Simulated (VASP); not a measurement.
A run of VASP 6.6.1 is set up as follows.

INCAR

```
SYSTEM = C18Se
PREC = Accurate
ENCUT = 520
EDIFF = 1E-6
ISMEAR = -1
SIGMA = 0.05
LREAL = Auto
LASPH = .True.
NELM = 60
ALGO = Normal
ISIF = 2
LWAVE = .False.
LCHARG = .False.
GGA = PE
NBANDS = 54
```

File KPOINTS:

```
regular mesh
0
Gamma
  2 2 1
  0 0 0
```

File POSCAR:

```
C18Se
1.0
    7.3980000000      0.0000000000      0.0000000000
   -3.6990000000      6.4068560000      0.0000000000
    0.0000000000      0.0000000000     13.0000000000
C Se
18 1
Direct
   -0.0023349163     -0.0037728334      0.0695143846
    0.2184714247      0.1065992431      0.0723113846
   -0.0033002363      0.3264073674      0.0786461538
    0.2184531712      0.4395386754      0.0735170000
   -0.0033287251      0.6650700437      0.0773870000
    0.2185260856      0.7737704734      0.0732673077
    0.3288150150     -0.0060496131      0.0724843077
    0.5503083753      0.1021271588      0.0765794615
    0.3287579217      0.3296334427      0.0721648462
    0.5503076255      0.4429756186      0.0752823846
    0.3297212725      0.6622165380      0.0729567692
    0.5502947874      0.7725655142      0.0691910769
    0.6614001059     -0.0049105209      0.0714549231
    0.8866546011      0.1080412920      0.0721636923
    0.6584890505      0.3268253571      0.0937040000
    0.8870631994      0.4411085562      0.0938277692
    0.6613931765      0.6610274993      0.0699313077
    0.8866578690      0.7733808907      0.0706889231
    0.7421843778      0.3718340166      0.2505045385
```

Potentials or basis: VASP PAW PBE potentials, release 64 (C, Se).

Launch:

```bash
$ cat potpaw_PBE.64/C/POTCAR potpaw_PBE.64/Se/POTCAR > POTCAR
$ mpirun -np 1 vasp_std > vasp.out
```

Problem. What does it give for the largest force?

Solution. 0.326 eV/Å.

Problem. Predict the band gap on the k mesh.

Solution. 0.26 eV.

Forces in eV/Å, atoms in the order of the input:
```
C   -0.027 -0.014 -0.012
C   -0.018  0.008 -0.011
C   -0.021 -0.011  0.007
C   -0.016 -0.016 -0.001
C   -0.011 -0.002  0.047
C   -0.009 -0.026  0.010
C   -0.016  0.009 -0.027
C   -0.007 -0.012 -0.040
C   -0.011 -0.024 -0.012
C   -0.015  0.001  0.000
C   -0.038 -0.002  0.007
C   -0.002 -0.029 -0.025
C   -0.033  0.020 -0.038
C    0.000 -0.007 -0.023
C   -0.029 -0.015  0.011
C   -0.001 -0.009  0.119
C   -0.025 -0.006  0.008
C   -0.019  0.007  0.024
Se   0.296  0.129 -0.044
```

Caveat: the k points lie up to 0.49 Å⁻¹ apart; there is no dipole correction, which matters where the two faces differ.

Cost: the PBE single point behind this (19 atoms in its input) needed 7.5 min of wall time on one MPI rank of Intel Xeon Platinum 8375C (Ice Lake). The host was shared with other jobs.
